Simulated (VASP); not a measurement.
**KF: single point with PBE**

The system is KF.

```
K F
1.0
     4.35045    0.00000    0.00000
    -2.17523    3.76760    0.00000
     0.00000    0.00000    5.33251
K F
2 2
Cartesian
  0.0000 2.5117 -0.3333
  2.1752 1.2559 2.3330
  0.0000 2.5117 2.3330
  2.1752 1.2559 4.9992
```

This cell differs from its parent crystal: epitaxial xy strain -3.0%.

| Item | Value |
| --- | --- |
| Program | VASP 6.6.1 |
| Task | single point |
| Functional | PBE |
| Potentials or basis | VASP PAW PBE potentials, release 64 (K_sv, F) |
| Cutoff | 520 eV |
| k mesh | 6 × 6 × 6 |
| Occupations | fermi-dirac, width 0.02 eV |
| Spin | no spin polarisation |
| Dipole correction | no |
| Further INCAR settings | ALGO = Normal; EDIFF = 1e-07; NBANDS = 24 |

| Item | Value |
| --- | --- |
| Pressure | 2.9 GPa |
| Band gap on the k mesh | 5.57 eV (least direct gap 5.58 eV) |

Stress tensor (GPa, compression positive):
```
3.50 0.00 0.00
0.00 3.50 0.00
0.00 0.00 1.66
```

Levels at points of the mesh, in eV from the valence-band top:
| k point | band 13 | band 14 | band 15 | band 16 | band 17 | band 18 | band 19 | band 20 |
| --- | --- | --- | --- | --- | --- | --- | --- | --- |
| (0.00, 0.00, 0.00) | -0.29 | -0.29 | -0.17 | -0.01 | 5.57 | 10.04 | 10.73 | 10.73 |
| (0.50, 0.00, 0.00) | -0.15 | -0.12 | -0.11 | -0.07 | 7.56 | 8.92 | 9.45 | 9.75 |
| (0.00, 0.00, 0.50) | -0.33 | -0.33 | -0.33 | -0.33 | 7.21 | 7.21 | 11.27 | 11.27 |
| (0.50, 0.00, 0.50) | -0.30 | -0.30 | -0.12 | -0.12 | 8.19 | 8.19 | 11.10 | 11.10 |

Run time: 34 s on 1 thread of Intel(R) Xeon(R) Platinum 8488C (Sapphire Rapids), with other jobs on the host, peak memory 0.21 GiB.

Caveat: the cell differs from its parent crystal (epitaxial xy strain -3.0%); the structure was generated, so it needn't be the stable form of KF. A k mesh can miss the band edges.
